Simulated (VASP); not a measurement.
# Cr in VASP: further runs

Cr is run at these levels: PBEsol; tasks: single point, relaxation of volume and atoms at fixed shape.

All numbers are computed with VASP 6.6.1; they aren't measurements. Logs are shortened: lines on timing, memory, paths and dates and some standing lists are left out, and cuts for length are marked.

### Step 1. The cell of the first run

The structure is tetragonal, space group I4/mmm (No. 139). Conventional cell: a = 2.828 Å, b = 2.828 Å, c = 2.807 Å, α = 90.00°, β = 90.00°, γ = 90.00°. Within 3.2 Å of Cr (site symmetry 4/mmm) lie 14 Cr at 2.44 to 2.83 Å.

### Step 2. Single point, PBEsol

Input file INCAR:

```
  ALGO = Fast
  EDIFF = 1E-6
  ENCUT = 520
  GGA = PS
  ISIF = 2
  ISMEAR = 1
  LASPH = True
  LCHARG = False
  LREAL = False
  LWAVE = False
  NBANDS = 19
  NELM = 60
  PREC = Accurate
  SIGMA = 0.1
```

Input file KPOINTS:

```
k-points
0
Gamma
  18 18 18
```

Input file POSCAR:

```
Cr
1.0
    2.8283655060      0.0000000000      0.0000000000
    0.0000000000      2.8283655060      0.0000000000
    0.0000000000      0.0000000000      2.8072583007
Cr
2
Direct
    0.0000000000      0.0000000000      0.0000000000
    0.5000000000      0.5000000000      0.5000000000
```

Potentials or basis: VASP PAW PBE potentials, release 64 (Cr_pv).

Run with:

```bash
$ cat potpaw_PBE.64/Cr_pv/POTCAR > POTCAR
$ mpirun -np 1 vasp_std > vasp.out
```

OUTCAR:

```text
EDIFF = 1E-6
   ENCUT = 520
   GGA = PS
   ISIF = 2
   ISMEAR = 1
   LASPH = True
   LREAL = False
   NELM = 60
   PREC = Accurate

 ion  position               nearest neighbor table
   1  0.000  0.000  0.000-   2 2.44   2 2.44   2 2.44   2 2.44   2 2.44   2 2.44   2 2.44   2 2.44

   2  0.500  0.500  0.500-   1 2.44   1 2.44   1 2.44   1 2.44   1 2.44   1 2.44   1 2.44   1 2.44

  LATTYP: Found a simple tetragonal cell.
 ALAT       =     2.8283655060
 C/A-ratio  =     0.9925373134

  Lattice vectors:

 A1 = (   2.8283655060,   0.0000000000,   0.0000000000)
 A2 = (   0.0000000000,   2.8283655060,   0.0000000000)
 A3 = (   0.0000000000,   0.0000000000,   2.8072583007)

Analysis of symmetry for initial positions (statically):
=====================================================================
 Subroutine PRICEL returns following result:

  LATTYP: Found a body centered tetragonal cell.
 ALAT       =     2.8283655060
 C/A-ratio  =     0.9925373134

  Lattice vectors:

 A1 = (  -1.4141827530,  -1.4141827530,  -1.4036291503)
 A2 = (   1.4141827530,   1.4141827530,  -1.4036291504)
 A3 = (   1.4141827530,  -1.4141827530,   1.4036291503)

   2 primitive cells build up your supercell.

 Routine SETGRP: Setting up the symmetry group for a
 simple tetragonal supercell.

 Subroutine GETGRP returns: Found 16 space group operations
 (whereof 16 operations were pure point group operations)
 out of a pool of 16 trial point group operations.

The static configuration has the point symmetry D_4h.

Analysis of symmetry for dynamics (positions and initial velocities):
=====================================================================
 Subroutine PRICEL returns following result:

  LATTYP: Found a body centered tetragonal cell.
 ALAT       =     2.8283655060
 C/A-ratio  =     0.9925373134

  Lattice vectors:

 A1 = (  -1.4141827530,  -1.4141827530,  -1.4036291503)
 A2 = (   1.4141827530,   1.4141827530,  -1.4036291504)
 A3 = (   1.4141827530,  -1.4141827530,   1.4036291503)

   2 primitive cells build up your supercell.

 Routine SETGRP: Setting up the symmetry group for a
 simple tetragonal supercell.

 Subroutine GETGRP returns: Found 16 space group operations
 (whereof 16 operations were pure point group operations)
 out of a pool of 16 trial point group operations.

The dynamic configuration has the point symmetry D_4h.

 Subroutine INISYM returns: Found 16 space group operations
 (whereof 16 operations are pure point group operations),
 and found     2 'primitive' translations

----------------------------------------------------------------------------------------

                                     Primitive cell

  volume of cell :      11.2285

  direct lattice vectors                    reciprocal lattice vectors
    -1.414182753 -1.414182753 -1.403629150    -0.000000000 -0.353561093 -0.356219447
     1.414182753  1.414182753 -1.403629150     0.353561093  0.000000000 -0.356219447
     1.414182753 -1.414182753  1.403629150     0.353561093 -0.353561093  0.000000000

  length of vectors
     2.443358449  2.443358449  2.443358449     0.501894153  0.501894153  0.500010893

  position of ions in fractional coordinates (direct lattice)
     0.000000000  0.000000000  0.000000000

  ion indices of the primitive-cell ions
   primitive index   ion index
                 1           1

----------------------------------------------------------------------------------------

 KPOINTS: k-points

Automatic generation of k-mesh.
 Grid dimensions read from file:
 generate k-points for:   18   18   18

 Generating k-lattice:

  Cartesian coordinates                     Fractional coordinates (reciprocal lattice)
     0.019642283  0.000000000  0.000000000     0.055555556  0.000000000  0.000000000
     0.000000000  0.019642283  0.000000000     0.000000000  0.055555556  0.000000000
     0.000000000  0.000000000  0.019789969     0.000000000  0.000000000  0.055555556

  Length of vectors
     0.019642283  0.019642283  0.019789969

  Shift w.r.t. Gamma in fractional coordinates (k-lattice)
     0.000000000  0.000000000  0.000000000

 Subroutine IBZKPT returns following result:
 ===========================================

 Found    550 irreducible k-points:

 Following reciprocal coordinates:
            Coordinates               Weight
  0.000000  0.000000  0.000000      1.000000
  0.055556  0.000000  0.000000      4.000000
  0.111111  0.000000  0.000000      4.000000
  0.166667  0.000000  0.000000      4.000000
  0.222222  0.000000  0.000000      4.000000
  0.277778  0.000000  0.000000      4.000000
[... 16 lines left out ...]
  0.277778  0.111111  0.000000      8.000000
  0.333333  0.111111  0.000000      8.000000
 [... further k-points ...]
   k-points           NKPTS =    550   k-points in BZ     NKDIM =    550   number of bands    NBANDS=     19
   number of dos      NEDOS =    301   number of ions     NIONS =      2
   total plane-waves  NPLWV =  13824
   dimension x,y,z NGX =    24 NGY =   24 NGZ =   24
   dimension x,y,z NGXF=    48 NGYF=   48 NGZF=   48
   ions per type =               2
   NGX,Y,Z   is equivalent  to a cutoff of  14.11, 14.11, 14.21 a.u.
   NGXF,Y,Z  is equivalent  to a cutoff of  28.21, 28.21, 28.43 a.u.
 SYSTEM =  unknown system
   PREC   = accura    normal or accurate (medium, high low for compatibility)
   ISTART =      0    job   : 0-new  1-cont  2-samecut
   ICHARG =      2    charge: 1-file 2-atom 10-const
   ISPIN  =      1    spin polarized calculation?
   LNONCOLLINEAR =      F non collinear calculations
   LSORBIT =      F    spin-orbit coupling
   LASPH  =      T    aspherical Exc in radial PAW
   ENCUT  =  520.0 eV  38.22 Ry    6.18 a.u.   5.26  5.26  5.22*2*pi/ulx,y,z
   NELM   =     60;   NELMIN=  2; NELMDL= -5     # of ELM steps
   EDIFF  = 0.1E-05   stopping-criterion for ELM
   LREAL  =      F    real-space projection
   EDIFFG = 0.1E-04   stopping-criterion for IOM
   NSW    =      0    number of steps for IOM
   IBRION =     -1    ionic relax: 0-MD 1-quasi-New 2-CG
   NFREE  =      0    steps in history (QN), initial steepest desc. (CG)
   ISIF   =      2    stress and relaxation
   ISYM   =      2    0-nonsym 1-usesym 2-fastsym
   POTIM  = 0.5000    time-step for ionic-motion
   TEBEG  =    0.0;   TEEND  =   0.0 temperature during run
   PSTRESS=    0.0 pullay stress
   NELECT =      24.0000    total number of electrons
   NUPDOWN=      -1.0000    fix difference up-down
   EMIN   =  10.00;   EMAX   =-10.00  energy-range for DOS
   EFERMI =   0.00;   METHOD = LEGACY
   ISMEAR =     1;   SIGMA  =   0.10  broadening in eV -4-tet -1-fermi 0-gaus
   EFERMI_NEDOS =   21; number of points for ismear=-14 and -15
   IALGO  =     68    algorithm
   IMIX   =      4    mixing-type and parameters
     AMIX     =   0.40;   BMIX     =  1.00
     AMIX_MAG =   1.60;   BMIX_MAG =  1.00
  volume/ion in A,a.u.               =      11.23        75.77
  Fermi-wavevector in a.u.,A,eV,Ry     =   1.673764  3.162954 38.116508  2.801484
  Thomas-Fermi vector in A             =   2.758678
   LORBIT       =      0    0 simple, 1 ext, 2 COOP (PROOUT), +10 PAW based schemes
   GGA     = PS    functional components
   LHFCALC =     F    Hartree Fock is set to
   AEXX    =    0.0000 exact exchange contribution
   IVDW    =     0    specifies the selected vdW correction
   LEPSILON=     F    determine dielectric tensor
   LRPA    =     F    only Hartree local field effects (RPA)
 non-spin polarized calculation
 RMM-DIIS sequential band-by-band and
 Methfessel and Paxton  Order N= 1 SIGMA  =   0.10
  energy-cutoff  :      520.00
  volume of cell :       22.46
 maximum number of plane-waves:       624
 NGX is ok and might be reduce to    24
   NGX = 11   NGY = 11   NGZ = 11

 number of electron      24.0000010 magnetization

 Free energy of the ion-electron system (eV)
  ---------------------------------------------------
  ext. energy  EPLUGINS =         0.00000000
  ---------------------------------------------------
  free energy    TOTEN  =       -20.48180693 eV

  energy without entropy =      -20.48192857  energy(sigma->0) =      -20.48184747

 E-fermi :  11.2515     XC(G=0): -14.0008

 val. band max:       11.2428863502   @ k =   0.3333   0.1111   0.0000
 cond. band min:      11.2520103912   @ k =   0.1111   0.1111   0.5000
 fundamental gap:      0.0091240410
 Fermi energy:        11.2515119442

 k-point     1 :       0.0000    0.0000    0.0000
  band No.  band energies     occupation
      1     -32.0071      2.00000
      2     -32.0071      2.00000
      3     -31.9883      2.00000
      4     -31.3094      2.00000
      5     -31.3094      2.00000
      6     -31.3055      2.00000
[... 11 lines left out ...]
     18      21.9668      0.00000
     19      22.1991      0.00000

 k-point     2 :       0.0556    0.0000    0.0000
  band No.  band energies     occupation
      1     -32.0074      2.00000
      2     -32.0015      2.00000
      3     -31.9828      2.00000
      4     -31.3207      2.00000
      5     -31.3144      2.00000
      6     -31.3104      2.00000
[... 11 lines left out ...]
     18      21.6252      0.00000
     19      22.1196      0.00000

 k-point     3 :       0.1111    0.0000    0.0000
  band No.  band energies     occupation
      1     -32.0078      2.00000
      2     -31.9849      2.00000
      3     -31.9666      2.00000
      4     -31.3535      2.00000
      5     -31.3292      2.00000
      6     -31.3248      2.00000
[... 11 lines left out ...]
     18      20.7568      0.00000
     19      22.5606      0.00000

 k-point     4 :       0.1667    0.0000    0.0000
  band No.  band energies     occupation
      1     -32.0070      2.00000
      2     -31.9579      2.00000
      3     -31.9401      2.00000
      4     -31.4052      2.00000
      5     -31.3535      2.00000
      6     -31.3485      2.00000
[... 407 lines left out ...]
     18      18.3342      0.00000
     19      18.7653      0.00000

 k-point    23 :       0.2778    0.1111    0.0000
  band No.  band energies     occupation
      1     -32.0690      2.00000
      2     -31.8455      2.00000
      3     -31.7915      2.00000
      4     -31.6556      2.00000
      5     -31.4326      2.00000
      6     -31.3659      2.00000
[... 11 lines left out ...]
     18      17.5304      0.00000
     19      18.3374      0.00000

 k-point    24 :       0.3333    0.1111    0.0000
  band No.  band energies     occupation
      1     -32.0588      2.00000
      2     -31.7979      2.00000
      3     -31.7382      2.00000
      4     -31.7367      2.00000
      5     -31.4766      2.00000
      6     -31.4053      2.00000
[... 11 lines left out ...]
     18      16.3759      0.00000
     19      18.3367      0.00000

 [... further k-points ...]

------------------------ aborting loop because EDIFF is reached ----------------------------------------

  FORCE on cell =-STRESS in cart. coord.  units (eV):
  Direction    XX          YY          ZZ          XY          YZ          ZX
  --------------------------------------------------------------------------------------
  -------------------------------------------------------------------------------------
  Total       -0.5236373     -0.5236373     -0.1195130      0.0000000      0.0000000      0.0000000
  in kB      -37.3583550    -37.3583550     -8.5265273      0.0000000      0.0000000      0.0000000
  external PRESSURE =     -27.7477457 kB  Pullay stress =       0.0000000 kB

 VOLUME and BASIS-vectors are now :
 -----------------------------------------------------------------------------
  energy-cutoff  :      520.00
  volume of cell :       22.46
      direct lattice vectors                 reciprocal lattice vectors
     2.828365506  0.000000000  0.000000000     0.353561093  0.000000000  0.000000000
     0.000000000  2.828365506  0.000000000     0.000000000  0.353561093  0.000000000
     0.000000000  0.000000000  2.807258301     0.000000000  0.000000000  0.356219447

 POSITION                                       TOTAL-FORCE (eV/Angst)
 -----------------------------------------------------------------------------------
      0.00000      0.00000      0.00000        -0.000000     -0.000000     -0.000000
      1.41418      1.41418      1.40363         0.000000      0.000000      0.000000
 -----------------------------------------------------------------------------------
    total drift:                                0.000000      0.000000     -0.000000

  FREE ENERGIE OF THE ION-ELECTRON SYSTEM (eV)
  ---------------------------------------------------
  free  energy   TOTEN  =       -20.4818069255 eV

  energy  without entropy=      -20.4819285654  energy(sigma->0) =      -20.48184747
```

Run time: 1.9 min. Hardware: 1 thread of Intel Xeon Platinum 8488C (Sapphire Rapids), shared host; peak memory 0.29 GiB.

What came out:

| Quantity | Value |
| --- | --- |
| Free energy | -20.4818 eV |
| Pressure | -2.8 GPa |
| Band gap on the k mesh | zero (band 12 reaches 12.43 eV, above the bottom of band 13 at 10.79 eV) |

Stress tensor (GPa, compression positive):
```
-3.74  0.00  0.00
 0.00 -3.74  0.00
 0.00  0.00 -0.85
```

Levels at points of the mesh, in eV from the Fermi level:
| k point | band 8 | band 9 | band 10 | band 11 | band 12 | band 13 | band 14 | band 15 | band 16 | band 17 |
| --- | --- | --- | --- | --- | --- | --- | --- | --- | --- | --- |
| (0.00, 0.00, 0.00) | -4.56 | -4.53 | -1.01 | -0.94 | -0.94 | 1.10 | 1.17 | 2.54 | 2.54 | 2.56 |
| (0.50, 0.00, 0.00) | -4.07 | -1.95 | -1.95 | -0.45 | -0.45 | -0.40 | -0.40 | 0.70 | 0.70 | 2.58 |
| (0.50, 0.50, 0.00) | -4.61 | -2.53 | -2.53 | 1.11 | 1.11 | 1.11 | 1.11 | 1.47 | 1.47 | 2.96 |
| (0.00, 0.00, 0.50) | -4.02 | -1.93 | -1.93 | -0.46 | -0.46 | -0.46 | -0.46 | 0.68 | 0.68 | 2.68 |
| (0.50, 0.00, 0.50) | -4.62 | -2.61 | -2.61 | 1.17 | 1.17 | 1.18 | 1.18 | 1.51 | 1.51 | 2.96 |
| (0.50, 0.50, 0.50) | -2.43 | -2.43 | -2.43 | -2.40 | -2.40 | 1.54 | 1.54 | 1.58 | 1.58 | 7.08 |

Caveat: the PAW data sets were made with another functional, which shifts forces and pressure a little; the run has no spin polarisation.

(Continued in part 2 of 2.)
